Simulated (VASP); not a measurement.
Wanted: the native input for a VASP 6.6.1 run.

```
Task                   : single point
Functional             : PBEsol
Potentials or basis    : VASP PAW PBE potentials, release 64 (Co)
Cutoff                 : 520 eV
k mesh                 : 15 × 15 × 15
Occupations            : fermi-dirac, width 0.1 eV
Spin                   : no spin polarisation
Dipole correction      : no
Further INCAR settings : ALGO = Normal; EDIFF = 1e-06; NBANDS = 10
```

The structure of Co lies in POSCAR:

```
Co
1.0
    0.0000000000      1.7046286775      1.7046286775
    1.7046286775      0.0000000000      1.7046286775
    1.7046286775      1.7046286775      0.0000000000
Co
1
Direct
    0.0000000000      0.0000000000      0.0000000000
```

One way to write it, as run:

INCAR

```
ALGO     = Normal         # electronic algorithm
EDIFF    = 1E-6           # SCF threshold, eV
ENCUT    = 520            # plane-wave cutoff, eV
GGA      = PS             # functional
ISIF     = 2              # what is computed and relaxed
ISMEAR   = -1             # smearing method
LASPH    = T              # aspherical terms in the spheres
LCHARG   = F              # write CHGCAR
LREAL    = F              # projectors in reciprocal space
LWAVE    = F              # write WAVECAR
NBANDS   = 10             # bands
NELM     = 80             # most SCF steps
PREC     = Accurate       # precision mode
SIGMA    = 0.1            # smearing width, eV
```

KPOINTS

```
k-points
0
Gamma
  15 15 15
```

Potentials or basis: VASP PAW PBE potentials, release 64 (Co).

The run is started by

```bash
$ cat potpaw_PBE.64/Co/POTCAR > POTCAR
$ mpirun -np 1 vasp_std > vasp.out
```

It gave:

```json
{"Pressure": "-1.0 GPa"}
```

Caveat: the PAW data sets were made with another functional, which shifts forces and pressure a little; the run has no spin polarisation.

Wall time 13 s on 1 thread of Intel(R) Xeon(R) Platinum 8259CL CPU @ 2.50GHz (Skylake/Cascade Lake), on a shared host, peak memory 0.13 GiB.
